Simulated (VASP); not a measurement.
# CuI (P4/nmm) in VASP: a series of runs

The runs below take CuI through single point, relaxation of cell and atoms, with PBE+D3(BJ).

Program: VASP 6.6.1. These are calculated values, not measurements. Logs are shortened: lines on timing, memory, paths and dates and some standing lists are left out, and cuts for length are marked.

### Step 1. The cell of the first run

It takes space group P4/nmm (No. 129, tetragonal). Conventional cell: a = 4.018 Å, b = 4.018 Å, c = 6.231 Å, α = 90.00°, β = 90.00°, γ = 90.00°. Cu (site symmetry -4m2) has 4 I at 2.65 Å and 4 Cu at 2.84 Å within 3.5 Å. Within 3.5 Å of I (site symmetry 4mm) lie 4 Cu at 2.65 Å.

### Step 2. Single point, PBE+D3(BJ)

File INCAR:

```
SYSTEM = CuI
PREC = Accurate ; ENCUT = 520
EDIFF = 1E-7 ; ISMEAR = 0
SIGMA = 0.02 ; LREAL = .FALSE.
LASPH = .TRUE. ; NELM = 60
ALGO = Normal ; ISIF = 2
LWAVE = .FALSE. ; LCHARG = .TRUE.
GGA = PE ; IVDW = 12
LELF = .TRUE. ; LVHAR = .TRUE.
NBANDS = 26
```

File KPOINTS:

```
Automatic mesh
0
G
  8 8 6
  0 0 0
```

File POSCAR:

```
CuI
1.0
    4.0184825782      0.0000000000      0.0000000000
    0.0000000000      4.0184825782      0.0000000000
    0.0000000000      0.0000000000      6.2311970749
Cu I
2 2
Direct
    0.5000000000      0.5000000000      0.0000000000
    0.0000000000      0.0000000000      0.0000000000
    0.5000000000      0.0000000000      0.2761270394
    0.0000000000      0.5000000000      0.7238729606
```

Potentials or basis: VASP PAW PBE potentials, release 64 (Cu, I).

The run is started by

```sh
$ cat potpaw_PBE.64/Cu/POTCAR potpaw_PBE.64/I/POTCAR > POTCAR
$ mpirun -np 1 vasp_std > vasp.out
```

OUTCAR:

```text
SYSTEM = CuI
   PREC = Accurate
   ENCUT = 520
   EDIFF = 1E-7
   ISMEAR = 0
   LREAL = .FALSE.
   LASPH = .TRUE.
   NELM = 60
   ISIF = 2
   GGA = PE
   IVDW = 12
 IVDW          = 12

 ion  position               nearest neighbor table
   1  0.500  0.500  0.000-   3 2.65   4 2.65   3 2.65   4 2.65
   2  0.000  0.000  0.000-   3 2.65   4 2.65   4 2.65   3 2.65
   3  0.500  0.000  0.276-   1 2.65   2 2.65   1 2.65   2 2.65
   4  0.000  0.500  0.724-   1 2.65   2 2.65   2 2.65   1 2.65

  LATTYP: Found a simple tetragonal cell.
 ALAT       =     4.0184825782
 C/A-ratio  =     1.5506343386

  Lattice vectors:

 A1 = (   4.0184825782,   0.0000000000,   0.0000000000)
 A2 = (   0.0000000000,   4.0184825782,   0.0000000000)
 A3 = (   0.0000000000,   0.0000000000,   6.2311970749)

Analysis of symmetry for initial positions (statically):
=====================================================================
 Subroutine PRICEL returns:
 Original cell was already a primitive cell.

 Routine SETGRP: Setting up the symmetry group for a
 simple tetragonal supercell.

 Subroutine GETGRP returns: Found 16 space group operations
 (whereof  8 operations were pure point group operations)
 out of a pool of 16 trial point group operations.

The static configuration has the point symmetry D_2d.
 The point group associated with its full space group is D_4h.

Analysis of symmetry for dynamics (positions and initial velocities):
=====================================================================
 Subroutine PRICEL returns:
 Original cell was already a primitive cell.

 Routine SETGRP: Setting up the symmetry group for a
 simple tetragonal supercell.

 Subroutine GETGRP returns: Found 16 space group operations
 (whereof  8 operations were pure point group operations)
 out of a pool of 16 trial point group operations.

The dynamic configuration has the point symmetry D_2d.
 The point group associated with its full space group is D_4h.

 Subroutine INISYM returns: Found 16 space group operations
 (whereof  8 operations are pure point group operations),
 and found     1 'primitive' translations

----------------------------------------------------------------------------------------

                                     Primitive cell

  volume of cell :     100.6226

  direct lattice vectors                    reciprocal lattice vectors
     4.018482578  0.000000000  0.000000000     0.248850152  0.000000000  0.000000000
     0.000000000  4.018482578  0.000000000     0.000000000  0.248850152  0.000000000
     0.000000000  0.000000000  6.231197075     0.000000000  0.000000000  0.160482807

  length of vectors
     4.018482578  4.018482578  6.231197075     0.248850152  0.248850152  0.160482807

  position of ions in fractional coordinates (direct lattice)
     0.500000000  0.500000000  0.000000000
     0.000000000  0.000000000  0.000000000
     0.500000000  0.000000000  0.276127039
     0.000000000  0.500000000  0.723872961

  ion indices of the primitive-cell ions
   primitive index   ion index
                 1           1
                 2           2
                 3           3
                 4           4

----------------------------------------------------------------------------------------

 KPOINTS: Automatic mesh

Automatic generation of k-mesh.
 Grid dimensions read from file:
 generate k-points for:    8    8    6

 Generating k-lattice:

  Cartesian coordinates                     Fractional coordinates (reciprocal lattice)
     0.031106269  0.000000000  0.000000000     0.125000000  0.000000000  0.000000000
     0.000000000  0.031106269  0.000000000     0.000000000  0.125000000  0.000000000
     0.000000000  0.000000000  0.026747135     0.000000000  0.000000000  0.166666667

  Length of vectors
     0.031106269  0.031106269  0.026747135

  Shift w.r.t. Gamma in fractional coordinates (k-lattice)
     0.000000000  0.000000000  0.000000000

 Subroutine IBZKPT returns following result:
 ===========================================

 Found     60 irreducible k-points:

 Following reciprocal coordinates:
            Coordinates               Weight
  0.000000  0.000000  0.000000      1.000000
  0.125000  0.000000  0.000000      4.000000
  0.250000  0.000000  0.000000      4.000000
  0.375000  0.000000  0.000000      4.000000
  0.500000  0.000000  0.000000      2.000000
  0.125000  0.125000  0.000000      4.000000
[... 16 lines left out ...]
  0.375000  0.125000  0.166667     16.000000
  0.500000  0.125000  0.166667      8.000000
 [... further k-points ...]
   k-points           NKPTS =     60   k-points in BZ     NKDIM =     60   number of bands    NBANDS=     26
   number of dos      NEDOS =    301   number of ions     NIONS =      4
   total plane-waves  NPLWV =  43200
   dimension x,y,z NGX =    30 NGY =   30 NGZ =   48
   dimension x,y,z NGXF=    60 NGYF=   60 NGZF=   96
   ions per type =               2   2
   NGX,Y,Z   is equivalent  to a cutoff of  12.41, 12.41, 12.81 a.u.
   NGXF,Y,Z  is equivalent  to a cutoff of  24.82, 24.82, 25.61 a.u.
 SYSTEM =  CuI
   PREC   = accura    normal or accurate (medium, high low for compatibility)
   ISTART =      0    job   : 0-new  1-cont  2-samecut
   ICHARG =      2    charge: 1-file 2-atom 10-const
   ISPIN  =      1    spin polarized calculation?
   LNONCOLLINEAR =      F non collinear calculations
   LSORBIT =      F    spin-orbit coupling
   LASPH  =      T    aspherical Exc in radial PAW
   ENCUT  =  520.0 eV  38.22 Ry    6.18 a.u.   7.47  7.47 11.59*2*pi/ulx,y,z
   NELM   =     60;   NELMIN=  2; NELMDL= -5     # of ELM steps
   EDIFF  = 0.1E-06   stopping-criterion for ELM
   LREAL  =      F    real-space projection
   EDIFFG = 0.1E-05   stopping-criterion for IOM
   NSW    =      0    number of steps for IOM
   IBRION =     -1    ionic relax: 0-MD 1-quasi-New 2-CG
   NFREE  =      0    steps in history (QN), initial steepest desc. (CG)
   ISIF   =      2    stress and relaxation
   ISYM   =      2    0-nonsym 1-usesym 2-fastsym
   POTIM  = 0.5000    time-step for ionic-motion
   TEBEG  =    0.0;   TEEND  =   0.0 temperature during run
   PSTRESS=    0.0 pullay stress
   NELECT =      36.0000    total number of electrons
   NUPDOWN=      -1.0000    fix difference up-down
   EMIN   =  10.00;   EMAX   =-10.00  energy-range for DOS
   EFERMI =   0.00;   METHOD = LEGACY
   ISMEAR =     0;   SIGMA  =   0.02  broadening in eV -4-tet -1-fermi 0-gaus
   EFERMI_NEDOS =   21; number of points for ismear=-14 and -15
   IALGO  =     38    algorithm
   IMIX   =      4    mixing-type and parameters
     AMIX     =   0.40;   BMIX     =  1.00
     AMIX_MAG =   1.60;   BMIX_MAG =  1.00
  volume/ion in A,a.u.               =      25.16       169.76
  Fermi-wavevector in a.u.,A,eV,Ry     =   1.162190  2.196221 18.377191  1.350685
  Thomas-Fermi vector in A             =   2.298754
   LORBIT       =      0    0 simple, 1 ext, 2 COOP (PROOUT), +10 PAW based schemes
   GGA     = PE    functional components
   LHFCALC =     F    Hartree Fock is set to
   AEXX    =    0.0000 exact exchange contribution
   IVDW    =    12    specifies the selected vdW correction
   LEPSILON=     F    determine dielectric tensor
   LRPA    =     F    only Hartree local field effects (RPA)
 non-spin polarized calculation
 Gauss-broadening in eV      SIGMA  =   0.02
  energy-cutoff  :      520.00
  volume of cell :      100.62
 maximum number of plane-waves:      2751
 NGX is ok and might be reduce to    30

 number of electron      36.0000027 magnetization

 Free energy of the ion-electron system (eV)
  ---------------------------------------------------
  ext. energy  EPLUGINS =         0.00000000
  ---------------------------------------------------
  free energy    TOTEN  =       -10.99545641 eV

  energy without entropy =      -10.99545641  energy(sigma->0) =      -10.99545641

 E-fermi :   5.4563     XC(G=0):  -9.4738

 val. band max:        5.3444148455   @ k =   0.0000   0.0000   0.0000
 cond. band min:       6.8863700136   @ k =   0.0000   0.0000   0.0000
 fundamental gap:      1.5419551681
 Fermi energy:         5.4563201600

 k-point     1 :       0.0000    0.0000    0.0000
  band No.  band energies     occupation
      1      -8.8301      2.00000
      2      -7.9482      2.00000
      3      -0.8386      2.00000
      4       1.5198      2.00000
      5       1.6955      2.00000
      6       1.6955      2.00000
[... 18 lines left out ...]
     25      13.8374      0.00000
     26      13.9717      0.00000

 k-point     2 :       0.1250    0.0000    0.0000
  band No.  band energies     occupation
      1      -8.7628      2.00000
      2      -7.9354      2.00000
      3      -0.7210      2.00000
      4       1.4945      2.00000
      5       1.5117      2.00000
      6       1.6270      2.00000
[... 18 lines left out ...]
     25      14.0031      0.00000
     26      14.3377      0.00000

 k-point     3 :       0.2500    0.0000    0.0000
  band No.  band energies     occupation
      1      -8.5786      2.00000
      2      -7.9200      2.00000
      3      -0.3842      2.00000
      4       0.8516      2.00000
      5       0.9864      2.00000
      6       1.5076      2.00000
[... 18 lines left out ...]
     25      13.3452      0.00000
     26      13.4710      0.00000

 k-point     4 :       0.3750    0.0000    0.0000
  band No.  band energies     occupation
      1      -8.3307      2.00000
      2      -7.9587      2.00000
      3       0.0748      2.00000
      4       0.2652      2.00000
      5       0.5033      2.00000
      6       1.2886      2.00000
[... 18 lines left out ...]
     25      12.5830      0.00000
     26      12.6388      0.00000

 k-point     5 :       0.5000    0.0000    0.0000
  band No.  band energies     occupation
      1      -8.0999      2.00000
      2      -8.0999      2.00000
      3       0.0877      2.00000
      4       0.0877      2.00000
      5       0.8141      2.00000
      6       0.8141      2.00000
[... 18 lines left out ...]
     25      12.1499      0.00000
     26      12.1499      0.00000

 k-point     6 :       0.1250    0.1250    0.0000
  band No.  band energies     occupation
      1      -8.6969      2.00000
      2      -7.9207      2.00000
      3      -0.6058      2.00000
      4       1.3476      2.00000
      5       1.4592      2.00000
      6       1.5359      2.00000
[... 427 lines left out ...]
 k-point    21 :       0.1250    0.1250    0.1667
  band No.  band energies     occupation
      1      -8.6518      2.00000
      2      -7.9807      2.00000
      3      -0.5013      2.00000
      4       1.1464      2.00000
      5       1.4519      2.00000
      6       1.5418      2.00000
[... 18 lines left out ...]
     25      12.6557      0.00000
     26      13.3022      0.00000

 k-point    22 :       0.2500    0.1250    0.1667
  band No.  band energies     occupation
      1      -8.4795      2.00000
      2      -7.9444      2.00000
      3      -0.2696      2.00000
      4       0.7528      2.00000
      5       0.9201      2.00000
      6       1.5597      2.00000
[... 18 lines left out ...]
     25      11.8369      0.00000
     26      13.4151      0.00000

 k-point    23 :       0.3750    0.1250    0.1667
  band No.  band energies     occupation
      1      -8.2534      2.00000
      2      -7.9506      2.00000
      3      -0.1507      2.00000
      4       0.2051      2.00000
      5       0.7476      2.00000
      6       1.4447      2.00000
[... 18 lines left out ...]
     25      12.8154      0.00000
     26      13.4507      0.00000

 k-point    24 :       0.5000    0.1250    0.1667
  band No.  band energies     occupation
      1      -8.0546      2.00000
      2      -8.0546      2.00000
      3      -0.1222      2.00000
      4      -0.1222      2.00000
      5       1.1016      2.00000
      6       1.1016      2.00000
[... 18 lines left out ...]
     25      12.8670      0.00000
     26      12.8670      0.00000

 [... further k-points ...]

------------------------ aborting loop because EDIFF is reached ----------------------------------------

 Edisp (eV)   -1.52673

 E8    (eV) :    -0.6696

  FORCE on cell =-STRESS in cart. coord.  units (eV):
  Direction    XX          YY          ZZ          XY          YZ          ZX
  --------------------------------------------------------------------------------------
  -------------------------------------------------------------------------------------
  Total       0.06137     0.06137     0.03792     0.00000     0.00000     0.00000
  in kB       0.97725     0.97725     0.60375     0.00000     0.00000     0.00000
  external pressure =        0.85 kB  Pullay stress =        0.00 kB

 VOLUME and BASIS-vectors are now :
 -----------------------------------------------------------------------------
  energy-cutoff  :      520.00
  volume of cell :      100.62
      direct lattice vectors                 reciprocal lattice vectors
     4.018482578  0.000000000  0.000000000     0.248850152  0.000000000  0.000000000
     0.000000000  4.018482578  0.000000000     0.000000000  0.248850152  0.000000000
     0.000000000  0.000000000  6.231197075     0.000000000  0.000000000  0.160482807

 POSITION                                       TOTAL-FORCE (eV/Angst)
 -----------------------------------------------------------------------------------
      2.00924      2.00924      0.00000         0.000000      0.000000      0.000000
      0.00000      0.00000      0.00000         0.000000     -0.000000      0.000000
      2.00924      0.00000      1.72060         0.000000      0.000000      0.007726
      0.00000      2.00924      4.51060         0.000000     -0.000000     -0.007726
 -----------------------------------------------------------------------------------
    total drift:                                0.000000      0.000000      0.000000

  FREE ENERGIE OF THE ION-ELECTRON SYSTEM (eV)
  ---------------------------------------------------
  free  energy   TOTEN  =       -12.5221881329 eV

  energy  without entropy=      -12.5221881329  energy(sigma->0) =      -12.52218813
```

Run time: 77 s. Hardware: 1 thread of Intel Xeon 6975P-C (Granite Rapids), shared host; peak memory 0.29 GiB.

Results:

| Quantity | Value |
| --- | --- |
| Free energy | -12.5222 eV |
| Pressure | 0.1 GPa |
| Largest force | 0.008 eV/Å |
| Band gap on the k mesh | 1.54 eV |
| Dispersion energy per atom | -0.382 eV |

Forces on the atoms (eV/Å):
```
Cu   0.000  0.000  0.000
Cu   0.000  0.000  0.000
I    0.000  0.000  0.008
I    0.000  0.000 -0.008
```

Caveat: spin-orbit coupling is left out, which moves the levels of the heavy elements.

### Step 3. Relaxation of cell and atoms, PBE+D3(BJ)

File INCAR:

```
SYSTEM = CuI
  ALGO = Normal
  EDIFF = 1E-6
  EDIFFG = -0.005
  ENCUT = 600
  GGA = PE
  IBRION = 2
  ISIF = 3
  ISMEAR = 0
  IVDW = 12
  LASPH = .TRUE.
  LCHARG = .FALSE.
  LREAL = .FALSE.
  LWAVE = .FALSE.
  NELM = 80
  NSW = 100
  PREC = Accurate
  SIGMA = 0.02
```

File KPOINTS:

```
k-points
0
G
  8 8 6
  0 0 0
```

POSCAR is that of step 2.

Potentials or basis: VASP PAW PBE potentials, release 64 (Cu, I).

The run is started by

```sh
$ cat potpaw_PBE.64/Cu/POTCAR potpaw_PBE.64/I/POTCAR > POTCAR
$ mpirun -np 1 vasp_std > vasp.out
```

Wall time 1.9 min (1 thread of Intel Xeon 6975P-C (Granite Rapids), shared host); peak memory 0.33 GiB.

The run converged. Its results:

```yaml
Free_energy: -12.5223 eV
Relaxed_volume: 25.19 Å³/atom
Relaxed_cell: a = 4.020 Å, b = 4.020 Å, c = 6.233 Å, α = 90.00°, β = 90.00°, γ = 90.00°
Space_group_after_relaxing_to_0.1_Å: P4/nmm (No. 129)
Energy_gained_by_relaxing: 0.0 meV/atom
Ionic_steps: 3
Pressure_after_relaxing: 0.0 GPa
Largest_force_after_relaxing: 0.003 eV/Å
Band_gap_on_the_k_mesh: 1.54 eV
Dispersion_energy_per_atom: -0.381 eV
```

Forces in eV/Å, atoms in the order of the input:
```
Cu   0.000  0.000  0.000
Cu   0.000  0.000  0.000
I    0.000  0.000 -0.003
I    0.000  0.000  0.003
```

Final structure:
```
Cu I
1.0
     4.02027    0.00000    0.00000
     0.00000    4.02027    0.00000
     0.00000    0.00000    6.23342
Cu I
2 2
Direct
  0.50000 0.50000 0.00000
  0.00000 0.00000 0.00000
  0.50000 0.00000 0.27614
  0.00000 0.50000 0.72386
```

Levels at points of the mesh, in eV from the valence-band top:
```csv
k point,band 14,band 15,band 16,band 17,band 18,band 19,band 20,band 21,band 22
"(0.00, 0.00, 0.00)",-1.51,-1.25,-1.02,0.00,0.00,1.54,3.10,3.42,4.74
"(0.50, 0.00, 0.00)",-2.03,-1.30,-1.30,-0.58,-0.58,3.79,3.79,4.70,4.70
"(0.50, 0.50, 0.00)",-1.81,-1.80,-1.80,-1.20,-1.20,2.34,2.34,2.52,2.52
"(0.00, 0.00, 0.50)",-1.37,-1.37,-1.25,-0.51,-0.51,3.44,3.53,3.64,4.14
"(0.50, 0.00, 0.50)",-2.03,-0.80,-0.80,-0.53,-0.53,2.08,2.08,5.22,5.22
"(0.50, 0.50, 0.50)",-1.91,-1.80,-1.80,-1.06,-1.06,4.11,4.11,4.19,4.19
```

Caveat: spin-orbit coupling is left out, which moves the levels of the heavy elements. A k mesh can miss the band edges.
